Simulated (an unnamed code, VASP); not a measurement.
## One calculation of Mg, two programs

```
Mg
1.0
     3.20847    0.00000    0.00000
    -1.60423    2.77861    0.00000
     0.00000    0.00000    5.14422
Mg
2
Direct
  0.33333 0.66667 0.25000
  0.66667 0.33333 0.75000
```

Alike in both runs: task relaxation of cell and atoms; functional PBEsol; k mesh 18 × 18 × 8; occupations gaussian, width 0.1 eV; no spin polarisation.

|  | VASP | unnamed code |
| --- | --- | --- |
| version | VASP 6.6.1 | unnamed code |
| potentials or method | VASP PAW PBE potentials, release 64 (Mg) | scalar-relativistic, plane waves, PAW |
| plane-wave cutoff (eV) | 600 | 420 |
| valence electrons in the cell | 4 | 20 |

VASP gave:

- gap on the k mesh at the Fermi level, each at its own relaxed structure (eV): none
- relaxed volume (Å³/atom): 22.47
- relaxed length of the cell vector where the two differ most in proportion (Å): 5.110

**Question.** What did the unnamed code give for the same quantities?

**Answer.** gap on the k mesh at the Fermi level, each at its own relaxed structure (eV): none; relaxed volume (Å³/atom): 22.50; relaxed length of the cell vector where the two differ most in proportion (Å): 5.112.

VASP's potentials were made for PBE, not for PBEsol. A gap of «none» marks a metal or a gap that the smearing closes. VASP's potentials hold 4 valence electrons a cell and the unnamed code's 20, so a difference there can come from the potentials and not from the codes.

Cost of the runs:

|  | VASP | unnamed code |
| --- | --- | --- |
| wall time | not given | 15 s |
| run on | 1 core | 1 thread |
| processor | Intel Xeon 8259CL | Arm Neoverse V2 |
| launch command | `mpirun -np 1 vasp_std > vasp.out` | `dft run input.yaml --threads 1 --pin off --max-ram 2560MiB --backend cpu --events-out ev --progress --plain --runs-dir out` |

Each time is that of a single run on a shared host, so it is rough. The unnamed code's time covers its whole relaxation, of 4 steps. The unnamed code was a development build. These times show the scale of the cost.
